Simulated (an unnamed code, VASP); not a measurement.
**Two plane-wave programs on MnO**

Contents of INCAR:

```
  PREC = Accurate
  ENCUT = 600
  EDIFF = 1E-6
  ISMEAR = -1
  SIGMA = 0.1
  LREAL = F
  LASPH = T
  NELM = 200
  ALGO = Normal
  ISIF = 2
  LWAVE = F
  LCHARG = F
  ISPIN = 2
  MAGMOM = 3.9 0
  LORBIT = 11
  LMAXMIX = 4
  GGA = PE
  NBANDS = 20
  GGA_COMPAT = F
```

Contents of KPOINTS:

```
Automatic mesh
0
Gamma
  9 9 9
```

The input POSCAR:

```
MnO
1.0
    0.0000000000      2.3809300700      2.3809300700
    2.3809300700      0.0000000000      2.3809300700
    2.3809300700      2.3809300700      0.0000000000
Mn O
1 1
Direct
    0.0000000000      0.0000000000      0.0000000000
    0.2500000000      0.2500000000      0.2500000000
```

Input for the unnamed code:

```yaml
crystal:
  lattice:
    - [0.0, 2.38093007, 2.38093007]
    - [2.38093007, 0.0, 2.38093007]
    - [2.38093007, 2.38093007, 0.0]
  atoms:
    - { symbol: Mn, position: [0.0, 0.0, 0.0], spin: 3.9 }
    - { symbol: O, position: [0.25, 0.25, 0.25] }
kpoints:
  mp_grid: { grid: [9, 9, 9], shift: [0, 0, 0] }
magnetization:
  spin_polarized: true
scf:
  occupations: { method: fermi_dirac }
hamiltonian:
  pseudopotentials: { kind: paw }
  xc: pbe
basis:
  ecutwfc: 420
output:
  forces: true
  stress: true
  eigenvalues: true
```

Alike in both runs: task single point; functional PBE; k mesh 9 × 9 × 9; collinear spin.

```csv
,VASP,unnamed code
version,VASP 6.6.1,unnamed code
potentials or method,"VASP PAW PBE potentials, release 64 (Mn_pv, O), cutoff 600 eV",PAW plane waves
occupations,"fermi-dirac, width 0.1 eV",fermi-dirac
valence electrons in the cell,19,21
```

|  | VASP | unnamed code | unnamed code less VASP |
| --- | --- | --- | --- |
| gap on the k mesh at the Fermi level (eV) | none | none | - |
| pressure (GPa) | 2.4 | 2.1 | -0.28 |
| net moment per atom (μB) | 2.47 | 2.47 | +0.001 |
| size of the moment on the site where the two differ most (μB) | 4.38 | 3.92 | -0.458 |

Site moments also hang on the region over which each program counts them. A gap of «none» marks a metal or a gap that the smearing closes. VASP's potentials hold 19 valence electrons a cell and the unnamed code's 21, so a difference there can come from the potentials and not from the codes.

Time and hardware:

- unnamed code: 4.4 s of wall time on 1 thread of an Arm Neoverse V2, started by `dft run input.yaml --threads 1 --pin off --max-ram 2560MiB --backend cpu --events-out ev --progress --plain --runs-dir out`.

Each time is that of a single run on a host shared with other jobs, which can slow it. A run may also have computed things that aren't shown. The unnamed code was a development build.
